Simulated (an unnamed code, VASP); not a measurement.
**Te: VASP beside the unnamed code**

INCAR

```
ALGO = Normal
EDIFF = 1E-7
EDIFFG = -0.04
ENCUT = 600
GGA = PS
IBRION = 2
ISIF = 3
ISMEAR = 0
LASPH = True
LCHARG = False
LREAL = False
LWAVE = False
NELM = 60
NSW = 90
PREC = Accurate
SIGMA = 0.1
```

Contents of KPOINTS:

```
k-points
0
Gamma
  3 3 6
```

File POSCAR:

```
Te
1.0
    6.0276758831      0.0000000000      0.0000000000
   -3.0138379415      5.2201204405      0.0000000000
    0.0000000000      0.0000000000      3.6952273892
Te
3
Direct
    0.0000000000      0.0000000000      0.0000000000
    0.3333333333      0.6666666667      0.5000000000
    0.6666666667      0.3333333333      0.5000000000
```

Input for the unnamed code:

```yaml
crystal:
  lattice:
    - [6.0276758831, 0.0, 0.0]
    - [-3.0138379415, 5.2201204405, 0.0]
    - [0.0, 0.0, 3.6952273892]
  atoms:
    - { symbol: Te, position: [0.0, 0.0, 0.0] }
    - { symbol: Te, position: [0.3333333333, 0.6666666667, 0.5] }
    - { symbol: Te, position: [0.6666666667, 0.3333333333, 0.5] }
basis:
  ecutwfc: 420
kpoints:
  mp_grid: { grid: [3, 3, 6] }
hamiltonian:
  xc: pbesol
scf:
  occupations: { method: gaussian, width: 0.1 }
  lower_state_search: "off"
output:
  forces: true
  stress: true
  eigenvalues: true
relax:
  adjacent_minimum: "off"
  f_tol: 0.04
  max_steps: 70
  cell: { stress_tol: 0.4 }
```

Alike in both runs: task relaxation of cell and atoms; functional PBEsol; k mesh 3 × 3 × 6; occupations gaussian, width 0.1 eV; no spin polarisation.

```csv
,VASP,unnamed code
version,VASP 6.6.1,unnamed code
potentials or method,"VASP PAW PBE potentials, release 64 (Te), cutoff 600 eV","scalar-relativistic, plane waves, PAW"
valence electrons in the cell,18,48
```

The unnamed code gave:

| Property | Result |
| --- | --- |
| gap on the k mesh at the Fermi level, each at its own relaxed structure (eV) | none |
| relaxed volume (Å³/atom) | 27.15 |
| relaxed length of the cell vector where the two differ most in proportion (Å) | 3.165 |

Question: Which values does VASP return?

Answer: gap on the k mesh at the Fermi level, each at its own relaxed structure (eV): none; relaxed volume (Å³/atom): 27.26; relaxed length of the cell vector where the two differ most in proportion (Å): 3.174.

VASP's potentials were made for PBE, not for PBEsol. A gap of «none» marks a metal or a gap that the smearing closes. VASP's potentials hold 18 valence electrons a cell and the unnamed code's 48, so a difference there can come from the potentials and not from the codes.

The k mesh is coarse, so the values compare programs but aren't converged. Neither program's run includes spin-orbit coupling. Noted on VASP's run: the volume moved by over 15 %.
